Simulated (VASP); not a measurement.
# GdRe (Pm-3m) in VASP: single point with PBE

Aim: the single point of GdRe with PBE.

Everything below comes from runs of VASP 6.6.1. Logs are shortened: lines on timing, memory, paths and dates and some standing lists are left out, and cuts for length are marked.

### 1 The cell of the first run

Symmetry: Pm-3m, No. 221, cubic system. Conventional cell: a = 3.460 Å, b = 3.460 Å, c = 3.460 Å, α = 90.00°, β = 90.00°, γ = 90.00°. Within 3.9 Å of Gd (site symmetry m-3m) lie 8 Re at 3.00 Å and 6 Gd at 3.46 Å. Within 3.9 Å of Re (site symmetry m-3m) lie 8 Gd at 3.00 Å and 6 Re at 3.46 Å.

### 2 Single point, PBE, collinear spin, ferromagnetic start

The input, POSCAR:

```
GdRe
1.0
    3.4599047400      0.0000000000      0.0000000000
    0.0000000000      3.4599047400      0.0000000000
    0.0000000000      0.0000000000      3.4599047400
Gd Re
1 1
Direct
    0.0000000000      0.0000000000      0.0000000000
    0.5000000000      0.5000000000      0.5000000000
```

The input, INCAR.step1:

```
SYSTEM = GdRe
PREC = Accurate ; ENCUT = 450
EDIFF = 1E-6 ; ISMEAR = 0
SIGMA = 0.05 ; LREAL = .False.
LASPH = .True. ; NELM = 300
ALGO = Normal ; ISIF = 2
LWAVE = .False. ; LCHARG = .True.
ISPIN = 2 ; MAGMOM = 7.61 0
LMAXMIX = 6 ; GGA = PE
NBANDS = 24 ; GGA_COMPAT = .False.
NEDOS = 2001 ; LORBIT = 11
AMIX = 0.1 ; BMIX = 1E-4
AMIX_MAG = 0.4 ; BMIX_MAG = 1E-4
KPAR = 4
```

The input, KPOINTS.step1:

```
regular mesh
0
Gamma
  10 10 10
  0 0 0
```

The input, INCAR.step2:

```
SYSTEM = GdRe
PREC = Accurate ; ENCUT = 450
EDIFF = 1E-6 ; ISMEAR = -5
SIGMA = 0.05 ; LREAL = .False.
LASPH = .True. ; NELM = 200
ALGO = Normal ; ISIF = 2
LWAVE = .False. ; LCHARG = .False.
ISPIN = 2 ; MAGMOM = 7.61 0
LORBIT = 11 ; LMAXMIX = 6
GGA = PE ; NBANDS = 24
NEDOS = 2001 ; ICHARG = 11
GGA_COMPAT = .False. ; KPAR = 4
```

The input, KPOINTS.step2:

```
regular mesh
0
Gamma
  15 15 15
  0 0 0
```

Potentials or basis: VASP PAW PBE potentials, release 64 (Gd, Re).

Started as:

```
> cat potpaw_PBE.64/Gd/POTCAR potpaw_PBE.64/Re/POTCAR > POTCAR
> cp INCAR.step1 INCAR
> cp KPOINTS.step1 KPOINTS
> mpirun -np 4 vasp_std > vasp.out
> cp INCAR.step2 INCAR
> cp KPOINTS.step2 KPOINTS
> mpirun -np 4 vasp_std > vasp.out
```

OUTCAR:

```text
SYSTEM = GdRe
   PREC = Accurate
   ENCUT = 450
   EDIFF = 1E-6
   ISMEAR = -5
   LREAL = .False.
   LASPH = .True.
   NELM = 200
   ISIF = 2
   ISPIN = 2
   LORBIT = 11
   GGA = PE
   ICHARG = 11

 ion  position               nearest neighbor table
   1  0.000  0.000  0.000-   2 3.00   2 3.00   2 3.00   2 3.00   2 3.00   2 3.00   2 3.00   2 3.00

   2  0.500  0.500  0.500-   1 3.00   1 3.00   1 3.00   1 3.00   1 3.00   1 3.00   1 3.00   1 3.00

  LATTYP: Found a simple cubic cell.
 ALAT       =     3.4599047400

  Lattice vectors:

 A1 = (   3.4599047400,   0.0000000000,   0.0000000000)
 A2 = (   0.0000000000,   3.4599047400,   0.0000000000)
 A3 = (   0.0000000000,   0.0000000000,   3.4599047400)

Analysis of symmetry for initial positions (statically):
=====================================================================
 Subroutine PRICEL returns:
 Original cell was already a primitive cell.

 Routine SETGRP: Setting up the symmetry group for a
 simple cubic supercell.

 Subroutine GETGRP returns: Found 48 space group operations
 (whereof 48 operations were pure point group operations)
 out of a pool of 48 trial point group operations.

The static configuration has the point symmetry O_h .

Analysis of symmetry for dynamics (positions and initial velocities):
=====================================================================
 Subroutine PRICEL returns:
 Original cell was already a primitive cell.

 Routine SETGRP: Setting up the symmetry group for a
 simple cubic supercell.

 Subroutine GETGRP returns: Found 48 space group operations
 (whereof 48 operations were pure point group operations)
 out of a pool of 48 trial point group operations.

The dynamic configuration has the point symmetry O_h .

Analysis of structural, dynamic, and magnetic symmetry:
=====================================================================
 Subroutine PRICEL returns:
 Original cell was already a primitive cell.

 Routine SETGRP: Setting up the symmetry group for a
 simple cubic supercell.

 Subroutine GETGRP returns: Found 48 space group operations
 (whereof 48 operations were pure point group operations)
 out of a pool of 48 trial point group operations.

The overall configuration has the point symmetry O_h .

 Subroutine INISYM returns: Found 48 space group operations
 (whereof 48 operations are pure point group operations),
 and found     1 'primitive' translations

----------------------------------------------------------------------------------------

                                     Primitive cell

  volume of cell :      41.4183

  direct lattice vectors                    reciprocal lattice vectors
     3.459904740  0.000000000  0.000000000     0.289025298  0.000000000  0.000000000
     0.000000000  3.459904740  0.000000000     0.000000000  0.289025298  0.000000000
     0.000000000  0.000000000  3.459904740     0.000000000  0.000000000  0.289025298

  length of vectors
     3.459904740  3.459904740  3.459904740     0.289025298  0.289025298  0.289025298

  position of ions in fractional coordinates (direct lattice)
     0.000000000  0.000000000  0.000000000
     0.500000000  0.500000000  0.500000000

  ion indices of the primitive-cell ions
   primitive index   ion index
                 1           1
                 2           2

----------------------------------------------------------------------------------------

 KPOINTS: regular mesh

Automatic generation of k-mesh.
 Grid dimensions read from file:
 generate k-points for:   15   15   15

 Generating k-lattice:

  Cartesian coordinates                     Fractional coordinates (reciprocal lattice)
     0.019268353  0.000000000  0.000000000     0.066666667  0.000000000  0.000000000
     0.000000000  0.019268353  0.000000000     0.000000000  0.066666667  0.000000000
     0.000000000  0.000000000  0.019268353     0.000000000  0.000000000  0.066666667

  Length of vectors
     0.019268353  0.019268353  0.019268353

  Shift w.r.t. Gamma in fractional coordinates (k-lattice)
     0.000000000  0.000000000  0.000000000

 TETIRR: Found   1667 inequivalent tetrahedra from    20250

 Subroutine IBZKPT returns following result:
 ===========================================

 Found    120 irreducible k-points:

 Following reciprocal coordinates:
            Coordinates               Weight
  0.000000  0.000000  0.000000      1.000000
  0.066667  0.000000  0.000000      6.000000
  0.133333  0.000000  0.000000      6.000000
  0.200000  0.000000  0.000000      6.000000
  0.266667  0.000000  0.000000      6.000000
  0.333333  0.000000  0.000000      6.000000
[... 16 lines left out ...]
  0.266667  0.200000  0.000000     24.000000
  0.333333  0.200000  0.000000     24.000000
 [... further k-points ...]
   k-points           NKPTS =    120   k-points in BZ     NKDIM =    120   number of bands    NBANDS=     24
   number of dos      NEDOS =   2001   number of ions     NIONS =      2
   total plane-waves  NPLWV =  13824
   dimension x,y,z NGX =    24 NGY =   24 NGZ =   24
   dimension x,y,z NGXF=    48 NGYF=   48 NGZF=   48
   ions per type =               1   1
   NGX,Y,Z   is equivalent  to a cutoff of  11.53, 11.53, 11.53 a.u.
   NGXF,Y,Z  is equivalent  to a cutoff of  23.06, 23.06, 23.06 a.u.
 SYSTEM =  GdRe
   PREC   = accura    normal or accurate (medium, high low for compatibility)
   ISTART =      0    job   : 0-new  1-cont  2-samecut
   ICHARG =     11    charge: 1-file 2-atom 10-const
   ISPIN  =      2    spin polarized calculation?
   LNONCOLLINEAR =      F non collinear calculations
   LSORBIT =      F    spin-orbit coupling
   LASPH  =      T    aspherical Exc in radial PAW
   ENCUT  =  450.0 eV  33.07 Ry    5.75 a.u.   5.98  5.98  5.98*2*pi/ulx,y,z
   NELM   =    200;   NELMIN=  2; NELMDL=  0     # of ELM steps
   EDIFF  = 0.1E-05   stopping-criterion for ELM
   LREAL  =      F    real-space projection
   EDIFFG = 0.1E-04   stopping-criterion for IOM
   NSW    =      0    number of steps for IOM
   IBRION =     -1    ionic relax: 0-MD 1-quasi-New 2-CG
   NFREE  =      0    steps in history (QN), initial steepest desc. (CG)
   ISIF   =      2    stress and relaxation
   ISYM   =      2    0-nonsym 1-usesym 2-fastsym
   POTIM  = 0.5000    time-step for ionic-motion
   TEBEG  =    0.0;   TEEND  =   0.0 temperature during run
   PSTRESS=    0.0 pullay stress
   NELECT =      25.0000    total number of electrons
   NUPDOWN=      -1.0000    fix difference up-down
   EMIN   =  10.00;   EMAX   =-10.00  energy-range for DOS
   EFERMI =   0.00;   METHOD = LEGACY
   ISMEAR =    -5;   SIGMA  =   0.05  broadening in eV -4-tet -1-fermi 0-gaus
   EFERMI_NEDOS =   21; number of points for ismear=-14 and -15
   IALGO  =     38    algorithm
   IMIX   =      4    mixing-type and parameters
     AMIX     =   0.40;   BMIX     =  1.00
     AMIX_MAG =   1.60;   BMIX_MAG =  1.00
  volume/ion in A,a.u.               =      20.71       139.75
  Fermi-wavevector in a.u.,A,eV,Ry     =   1.383537  2.614505 26.043917  1.914174
  Thomas-Fermi vector in A             =   2.508125
   LORBIT       =     11    0 simple, 1 ext, 2 COOP (PROOUT), +10 PAW based schemes
   GGA     = PE    functional components
   LHFCALC =     F    Hartree Fock is set to
   AEXX    =    0.0000 exact exchange contribution
   IVDW    =     0    specifies the selected vdW correction
   LEPSILON=     F    determine dielectric tensor
   LRPA    =     F    only Hartree local field effects (RPA)
 spin polarized calculation
 Fermi weights with tetrahedron method with Bloechl corrections
  energy-cutoff  :      450.00
  volume of cell :       41.42
 maximum number of plane-waves:       922
 NGX is ok and might be reduce to    24

 number of electron      24.9999984 magnetization       6.3405294

 Free energy of the ion-electron system (eV)
  ---------------------------------------------------
  ext. energy  EPLUGINS =         0.00000000
  ---------------------------------------------------
  free energy    TOTEN  =       -22.97433331 eV

  energy without entropy =      -22.97433331  energy(sigma->0) =      -22.97433331

 E-fermi :   4.5643     XC(G=0): -12.0360

 val. band max:        4.5941375797   @ k =   0.4000   0.2000   0.0667
 cond. band min:       4.5634893544   @ k =   0.2000   0.0000   0.0000
 fundamental gap:     -0.0306482253
 Fermi energy:         4.5642545623

 spin component 1

 k-point     1 :       0.0000    0.0000    0.0000
  band No.  band energies     occupation
      1     -39.0695      1.00000
      2     -16.2867      1.00000
      3     -16.2867      1.00000
      4     -16.2867      1.00000
      5      -1.6470      1.00000
      6       1.2976      1.00000
[... 16 lines left out ...]
     23      13.4321      0.00000
     24      13.4321      0.00000
[... 598 lines left out ...]
      2     -16.7557      1.00000
      3     -16.4697      1.00000
      4     -16.2433      1.00000
      5       0.6815      1.00000
      6       1.1186      1.00000
[... 16 lines left out ...]
     23      12.2923      0.00000
     24      16.4697      0.00000

 [... further k-points ...]

 spin component 2

 k-point     1 :       0.0000    0.0000    0.0000
  band No.  band energies     occupation
      1     -35.9803      1.00000
      2     -14.0911      1.00000
      3     -14.0911      1.00000
      4     -14.0911      1.00000
      5      -1.5061      1.00000
      6       1.3467      1.00000
[... 16 lines left out ...]
     23      13.8070      0.00000
     24      13.8070      0.00000
[... 598 lines left out ...]
      2     -14.6799      1.00000
      3     -14.3196      1.00000
      4     -14.0386      1.00000
      5       0.8756      1.00000
      6       2.2140      1.00000
[... 16 lines left out ...]
     23      13.1297      0.00000
     24      17.0582      0.00000

 [... further k-points ...]
[... 5 lines left out ...]
  --------------------------------------------------------------------------------------
  -------------------------------------------------------------------------------------
  Total        0.0339716      0.0339716      0.0339716     -0.0000000      0.0000000      0.0000000
  in kB        1.3141185      1.3141185      1.3141185     -0.0000000      0.0000000      0.0000000
  external PRESSURE =       1.3141185 kB  Pullay stress =       0.0000000 kB

 VOLUME and BASIS-vectors are now :
 -----------------------------------------------------------------------------
  energy-cutoff  :      450.00
  volume of cell :       41.42
      direct lattice vectors                 reciprocal lattice vectors
     3.459904740  0.000000000  0.000000000     0.289025298  0.000000000  0.000000000
     0.000000000  3.459904740  0.000000000     0.000000000  0.289025298  0.000000000
     0.000000000  0.000000000  3.459904740     0.000000000  0.000000000  0.289025298

 POSITION                                       TOTAL-FORCE (eV/Angst)
 -----------------------------------------------------------------------------------
      0.00000      0.00000      0.00000         0.000000      0.000000      0.000000
      1.72995      1.72995      1.72995         0.000000      0.000000      0.000000
 -----------------------------------------------------------------------------------
    total drift:                               -0.000000      0.000000      0.000000

  FREE ENERGIE OF THE ION-ELECTRON SYSTEM (eV)
  ---------------------------------------------------
  free  energy   TOTEN  =       -22.9743333106 eV

  energy  without entropy=      -22.9743333106  energy(sigma->0) =      -22.97433331

 total charge

# of ion       s       p       d       f       tot
--------------------------------------------------
    1        2.067   5.596   0.697   6.999  15.358
    2        0.604   0.259   4.879   0.000   5.742
--------------------------------------------------
tot          2.672   5.855   5.575   6.999  21.100

 magnetization (x)

# of ion       s       p       d       f       tot
--------------------------------------------------
    1        0.004  -0.080   0.094   6.746   6.764
    2       -0.026   0.009  -0.663   0.000  -0.679
--------------------------------------------------
tot         -0.022  -0.071  -0.568   6.746   6.085
```

It took 49 s on 4 MPI ranks of AMD EPYC 9R45 (Zen 5), shared host; peak memory 0.25 GiB.

What came out:

* Net moment: 6.34 μB per cell
* Site moments: Gd +6.76; Re -0.68 μB
* Valence electrons inside the program's atomic spheres: Gd 15.36; Re 5.74

Caveat: spin-orbit coupling is left out, which moves the levels of the heavy elements; semilocal functionals describe open f shells poorly, which spoils levels, moments and volumes.
